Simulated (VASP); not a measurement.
# PtF2 (Fd-3m) in VASP: single point with PBE

Aim: the single point of PtF2 with PBE.

Everything below comes from runs of VASP 6.6.1. Logs are shortened: lines on timing, memory, paths and dates and some standing lists are left out, and cuts for length are marked.

## 1. The cell of the first run

Symmetry: Fd-3m, No. 227, cubic system. Conventional cell: a = 6.496 Å, b = 6.496 Å, c = 6.496 Å, α = 90.00°, β = 90.00°, γ = 90.00°. Within 3.6 Å of Pt (site symmetry -43m) lie 12 F at 2.69 Å and 4 Pt at 2.81 Å. Within 3.0 Å of F (site symmetry -3m) lie 6 F at 2.30 Å and 6 Pt at 2.69 Å.

The cell was generated, and may not be a known phase.

## 2. Single point, PBE

INCAR reads:

```
SYSTEM = PtF2
PREC = Accurate
ENCUT = 600
EDIFF = 1E-6
ISMEAR = 0
SIGMA = 0.15
LREAL = .False.
LASPH = .True.
NELM = 120
ALGO = Normal
ISIF = 2
LWAVE = .False.
LCHARG = .False.
GGA = PE
NBANDS = 33
GGA_COMPAT = .False.
```

KPOINTS reads:

```
regular mesh
0
Gamma
  3 3 3
  0 0 0
```

POSCAR reads:

```
PtF2
1.0
    0.0000000000      3.2479769772      3.2479769772
    3.2479769772      0.0000000000      3.2479769772
    3.2479769772      3.2479769772      0.0000000000
Pt F
2 4
Direct
    0.5000000000      0.5000000000      0.5000000000
    0.7500000000      0.7500000000      0.7500000000
    0.1250000000      0.1250000000      0.1250000000
    0.6250000000      0.1250000000      0.1250000000
    0.1250000000      0.1250000000      0.6250000000
    0.1250000000      0.6250000000      0.1250000000
```

Potentials or basis: VASP PAW PBE potentials, release 64 (Pt, F).

The run is started by

```bash
> cat potpaw_PBE.64/Pt/POTCAR potpaw_PBE.64/F/POTCAR > POTCAR
> mpirun -np 1 vasp_std > vasp.out
```

OUTCAR:

```text
SYSTEM = PtF2
   PREC = Accurate
   ENCUT = 600
   EDIFF = 1E-6
   ISMEAR = 0
   LREAL = .False.
   LASPH = .True.
   NELM = 120
   ISIF = 2
   GGA = PE

 ion  position               nearest neighbor table
   1  0.500  0.500  0.500-   3 2.69   5 2.69   6 2.69   3 2.69   4 2.69   5 2.69   3 2.69   4 2.69
                             6 2.69   4 2.69   5 2.69   6 2.69   2 2.81   2 2.81   2 2.81   2 2.81
   2  0.750  0.750  0.750-   4 2.69   5 2.69   6 2.69   3 2.69   4 2.69   6 2.69   3 2.69   4 2.69
                             5 2.69   3 2.69   5 2.69   6 2.69   1 2.81   1 2.81   1 2.81   1 2.81
   3  0.125  0.125  0.125-   2 2.69   2 2.69   2 2.69   1 2.69   1 2.69   1 2.69
   4  0.625  0.125  0.125-   2 2.69   2 2.69   1 2.69   2 2.69   1 2.69   1 2.69
   5  0.125  0.125  0.625-   2 2.69   2 2.69   1 2.69   2 2.69   1 2.69   1 2.69
   6  0.125  0.625  0.125-   2 2.69   2 2.69   1 2.69   2 2.69   1 2.69   1 2.69

  LATTYP: Found a face centered cubic cell.
 ALAT       =     6.4959539544

  Lattice vectors:

 A1 = (   0.0000000000,   3.2479769772,   3.2479769772)
 A2 = (   3.2479769772,   0.0000000000,   3.2479769772)
 A3 = (   3.2479769772,   3.2479769772,   0.0000000000)

Analysis of symmetry for initial positions (statically):
=====================================================================
 Subroutine PRICEL returns:
 Original cell was already a primitive cell.

 Routine SETGRP: Setting up the symmetry group for a
 face centered cubic supercell.

 Subroutine GETGRP returns: Found 48 space group operations
 (whereof 24 operations were pure point group operations)
 out of a pool of 48 trial point group operations.

The static configuration has the point symmetry T_d .
 The point group associated with its full space group is O_h .

Analysis of symmetry for dynamics (positions and initial velocities):
=====================================================================
 Subroutine PRICEL returns:
 Original cell was already a primitive cell.

 Routine SETGRP: Setting up the symmetry group for a
 face centered cubic supercell.

 Subroutine GETGRP returns: Found 48 space group operations
 (whereof 24 operations were pure point group operations)
 out of a pool of 48 trial point group operations.

The dynamic configuration has the point symmetry T_d .
 The point group associated with its full space group is O_h .

 Subroutine INISYM returns: Found 48 space group operations
 (whereof 24 operations are pure point group operations),
 and found     1 'primitive' translations

----------------------------------------------------------------------------------------

                                     Primitive cell

  volume of cell :      68.5281

  direct lattice vectors                    reciprocal lattice vectors
     0.000000000  3.247976977  3.247976977    -0.153941978  0.153941978  0.153941978
     3.247976977  0.000000000  3.247976977     0.153941978 -0.153941978  0.153941978
     3.247976977  3.247976977  0.000000000     0.153941978  0.153941978 -0.153941978

  length of vectors
     4.593333091  4.593333091  4.593333091     0.266635327  0.266635327  0.266635327

  position of ions in fractional coordinates (direct lattice)
     0.500000000  0.500000000  0.500000000
     0.750000000  0.750000000  0.750000000
     0.125000000  0.125000000  0.125000000
     0.625000000  0.125000000  0.125000000
     0.125000000  0.125000000  0.625000000
     0.125000000  0.625000000  0.125000000

  ion indices of the primitive-cell ions
   primitive index   ion index
                 1           1
                 2           2
                 3           3
                 4           4
                 5           5
                 6           6

----------------------------------------------------------------------------------------

 KPOINTS: regular mesh

Automatic generation of k-mesh.
 Grid dimensions read from file:
 generate k-points for:    3    3    3

 Generating k-lattice:

  Cartesian coordinates                     Fractional coordinates (reciprocal lattice)
    -0.051313993  0.051313993  0.051313993     0.333333333  0.000000000  0.000000000
     0.051313993 -0.051313993  0.051313993     0.000000000  0.333333333  0.000000000
     0.051313993  0.051313993 -0.051313993     0.000000000  0.000000000  0.333333333

  Length of vectors
     0.088878442  0.088878442  0.088878442

  Shift w.r.t. Gamma in fractional coordinates (k-lattice)
     0.000000000  0.000000000  0.000000000

 Subroutine IBZKPT returns following result:
 ===========================================

 Found      4 irreducible k-points:

 Following reciprocal coordinates:
            Coordinates               Weight
  0.000000  0.000000  0.000000      1.000000
  0.333333  0.000000  0.000000      8.000000
  0.333333  0.333333  0.000000      6.000000
 -0.333333  0.333333  0.000000     12.000000
   k-points           NKPTS =      4   k-points in BZ     NKDIM =      4   number of bands    NBANDS=     33
   number of dos      NEDOS =    301   number of ions     NIONS =      6
   total plane-waves  NPLWV =  64000
   dimension x,y,z NGX =    40 NGY =   40 NGZ =   40
   dimension x,y,z NGXF=    80 NGYF=   80 NGZF=   80
   ions per type =               2   4
   NGX,Y,Z   is equivalent  to a cutoff of  14.48, 14.48, 14.48 a.u.
   NGXF,Y,Z  is equivalent  to a cutoff of  28.95, 28.95, 28.95 a.u.
 SYSTEM =  PtF2
   PREC   = accura    normal or accurate (medium, high low for compatibility)
   ISTART =      0    job   : 0-new  1-cont  2-samecut
   ICHARG =      2    charge: 1-file 2-atom 10-const
   ISPIN  =      1    spin polarized calculation?
   LNONCOLLINEAR =      F non collinear calculations
   LSORBIT =      F    spin-orbit coupling
   LASPH  =      T    aspherical Exc in radial PAW
   ENCUT  =  600.0 eV  44.10 Ry    6.64 a.u.   9.17  9.17  9.17*2*pi/ulx,y,z
   NELM   =    120;   NELMIN=  2; NELMDL= -5     # of ELM steps
   EDIFF  = 0.1E-05   stopping-criterion for ELM
   LREAL  =      F    real-space projection
   EDIFFG = 0.1E-04   stopping-criterion for IOM
   NSW    =      0    number of steps for IOM
   IBRION =     -1    ionic relax: 0-MD 1-quasi-New 2-CG
   NFREE  =      0    steps in history (QN), initial steepest desc. (CG)
   ISIF   =      2    stress and relaxation
   ISYM   =      2    0-nonsym 1-usesym 2-fastsym
   POTIM  = 0.5000    time-step for ionic-motion
   TEBEG  =    0.0;   TEEND  =   0.0 temperature during run
   PSTRESS=    0.0 pullay stress
   NELECT =      48.0000    total number of electrons
   NUPDOWN=      -1.0000    fix difference up-down
   EMIN   =  10.00;   EMAX   =-10.00  energy-range for DOS
   EFERMI =   0.00;   METHOD = LEGACY
   ISMEAR =     0;   SIGMA  =   0.15  broadening in eV -4-tet -1-fermi 0-gaus
   EFERMI_NEDOS =   21; number of points for ismear=-14 and -15
   IALGO  =     38    algorithm
   IMIX   =      4    mixing-type and parameters
     AMIX     =   0.40;   BMIX     =  1.00
     AMIX_MAG =   1.60;   BMIX_MAG =  1.00
  volume/ion in A,a.u.               =      11.42        77.08
  Fermi-wavevector in a.u.,A,eV,Ry     =   1.453893  2.747458 28.760042  2.113803
  Thomas-Fermi vector in A             =   2.571106
   LORBIT       =      0    0 simple, 1 ext, 2 COOP (PROOUT), +10 PAW based schemes
   GGA     = PE    functional components
   LHFCALC =     F    Hartree Fock is set to
   AEXX    =    0.0000 exact exchange contribution
   IVDW    =     0    specifies the selected vdW correction
   LEPSILON=     F    determine dielectric tensor
   LRPA    =     F    only Hartree local field effects (RPA)
 non-spin polarized calculation
 Gauss-broadening in eV      SIGMA  =   0.15
  energy-cutoff  :      600.00
  volume of cell :       68.53
 maximum number of plane-waves:      2301
 NGX is ok and might be reduce to    40
   NGX = 19   NGY = 19   NGZ = 19

 number of electron      48.0000013 magnetization

 Free energy of the ion-electron system (eV)
  ---------------------------------------------------
  ext. energy  EPLUGINS =         0.00000000
  ---------------------------------------------------
  free energy    TOTEN  =       -17.13117715 eV

  energy without entropy =      -17.00206746  energy(sigma->0) =      -17.06662231

 E-fermi :   3.9768     XC(G=0): -11.9339

 val. band max:        3.9366598433   @ k =   0.3333   0.0000   0.0000
 cond. band min:       4.0044514939   @ k =   0.3333   0.3333   0.0000
 fundamental gap:      0.0677916505
 Fermi energy:         3.9768459081

 k-point     1 :       0.0000    0.0000    0.0000
  band No.  band energies     occupation
      1     -18.4410      2.00000
      2     -16.6336      2.00000
      3     -16.6336      2.00000
      4     -16.6336      2.00000
      5      -1.3153      2.00000
      6      -1.0639      2.00000
[... 25 lines left out ...]
     32      18.6068      0.00000
     33      18.6068      0.00000

 k-point     2 :       0.3333    0.0000    0.0000
  band No.  band energies     occupation
      1     -18.1428      2.00000
      2     -16.9926      2.00000
      3     -16.6465      2.00000
      4     -16.6465      2.00000
      5      -1.5713      2.00000
      6      -0.6682      2.00000
[... 25 lines left out ...]
     32      18.6177      0.00000
     33      18.6177      0.00000

 k-point     3 :       0.3333    0.3333    0.0000
  band No.  band energies     occupation
      1     -18.0160      2.00000
      2     -17.1363      2.00000
      3     -16.6492      2.00000
      4     -16.6492      2.00000
      5      -1.8445      2.00000
      6      -0.9567      2.00000
[... 25 lines left out ...]
     32      17.5839      0.00000
     33      19.1713      0.00000

 k-point     4 :      -0.3333    0.3333    0.0000
  band No.  band energies     occupation
      1     -17.7899      2.00000
      2     -17.3689      2.00000
      3     -16.6674      2.00000
      4     -16.6542      2.00000
      5      -1.3512      2.00000
      6      -0.9674      2.00000
[... 25 lines left out ...]
     32      18.1899      0.00000
     33      19.2008      0.00000

------------------------ aborting loop because EDIFF is reached ----------------------------------------

  FORCE on cell =-STRESS in cart. coord.  units (eV):
  Direction    XX          YY          ZZ          XY          YZ          ZX
  --------------------------------------------------------------------------------------
  -------------------------------------------------------------------------------------
  Total       -0.4711775     -0.4711775     -0.4711775      0.0000000     -0.0000000      0.0000000
  in kB      -11.0160613    -11.0160613    -11.0160613      0.0000000     -0.0000000      0.0000000
  external PRESSURE =     -11.0160613 kB  Pullay stress =       0.0000000 kB

 VOLUME and BASIS-vectors are now :
 -----------------------------------------------------------------------------
  energy-cutoff  :      600.00
  volume of cell :       68.53
      direct lattice vectors                 reciprocal lattice vectors
     0.000000000  3.247976977  3.247976977    -0.153941978  0.153941978  0.153941978
     3.247976977  0.000000000  3.247976977     0.153941978 -0.153941978  0.153941978
     3.247976977  3.247976977  0.000000000     0.153941978  0.153941978 -0.153941978

 POSITION                                       TOTAL-FORCE (eV/Angst)
 -----------------------------------------------------------------------------------
      3.24798      3.24798      3.24798         0.000000     -0.000000      0.000000
      4.87197      4.87197      4.87197         0.000000      0.000000     -0.000000
      0.81199      0.81199      0.81199        -0.000000      0.000000      0.000000
      0.81199      2.43598      2.43598        -0.000000      0.000000      0.000000
      2.43598      2.43598      0.81199        -0.000000      0.000000      0.000000
      2.43598      0.81199      2.43598        -0.000000      0.000000      0.000000
 -----------------------------------------------------------------------------------
    total drift:                                0.000000      0.000000      0.000000

  FREE ENERGIE OF THE ION-ELECTRON SYSTEM (eV)
  ---------------------------------------------------
  free  energy   TOTEN  =       -17.1311771522 eV

  energy  without entropy=      -17.0020674647  energy(sigma->0) =      -17.06662231
```

Wall time 25 s (1 thread of Intel Xeon Platinum 8375C at 2.90GHz (Ice Lake), shared host); peak memory 0.22 GiB.

What came out:

- Free energy: -17.1312 eV
- Pressure: -1.1 GPa
- Band gap on the k mesh: 0.07 eV (least direct gap 0.21 eV)

Caveat: the k points lie up to 0.56 Å⁻¹ apart; spin-orbit coupling is left out, which moves the levels of the heavy elements; an odd mesh through Γ misses points on the zone boundary, where band edges can lie.
